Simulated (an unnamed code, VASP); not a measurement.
One calculation of BaZrS3, two programs

```xyz
20
Lattice="7.0610 0.0000 0.0000 0.0000 9.9770 0.0000 0.0000 0.0000 7.0140" Properties=species:S:1:pos:R:3 pbc="T T T"
Ba    0.3533    2.4943    0.0722
Ba    3.1772    7.4828    3.5792
Ba    3.8838    2.4943    3.4348
Ba    6.7077    7.4828    6.9418
Zr    0.0000    0.0000    3.5070
Zr    3.5305    0.0000    0.0000
Zr    3.5305    4.9885    0.0000
Zr    0.0000    4.9885    3.5070
S     7.0198    2.4943    3.9616
S     3.5717    7.4828    0.4546
S     3.4893    2.4943    6.5594
S     0.0412    7.4828    3.0524
S     1.4829    9.6378    5.5373
S     2.0476    0.3392    2.0303
S     5.0134    5.3277    4.9837
S     5.5781    4.6493    1.4767
S     5.5781    0.3392    1.4767
S     5.0134    9.6378    4.9837
S     2.0476    4.6493    2.0303
S     1.4829    5.3277    5.5373
```

Alike in both runs: functional PBEsol; k mesh 4 × 4 × 4; no spin polarisation.

The unnamed code relaxed the structure, and its values are those at the end. VASP's run is a single point on that final structure, the one shown.

```csv
,VASP,unnamed code
version,VASP 6.6.1,unnamed code
potentials or method,"VASP PAW PBE potentials, release 64 (Ba_sv, Zr_sv, S)","scalar-relativistic, plane waves, PAW"
plane-wave cutoff (eV),500,420
occupations,"gaussian, width 0.01 eV",fixed
valence electrons in the cell,160,160
```

The unnamed code gave:

```
gap on the k mesh at the Fermi level (eV) : 0.92
least direct gap on the mesh (eV)         : 0.92
pressure (GPa)                            : -1.3
rms of the force components (eV/Å)        : 0.000
```

What did VASP give for the same quantities?

gap on the k mesh at the Fermi level (eV): 0.92; least direct gap on the mesh (eV): 0.92; pressure (GPa): -0.9; rms of the force components (eV/Å): 0.016.

VASP's potentials were made for PBE, not for PBEsol. The unnamed code's warnings: stress scf threshold loose.

Spin-orbit coupling is off throughout.

Run times:

- unnamed code: 35 s of wall time on 8 threads of an Intel Xeon 6975P-C (Granite Rapids), started by `dft run input.yaml --threads 8 --pin off --max-ram 32768MiB --backend cpu --events-out ev --progress --plain --runs-dir out`.

Each time is that of a single run on a host shared with other jobs, which can slow it. The unnamed code's time covers its whole relaxation, of 5 steps. The unnamed code was a development build.
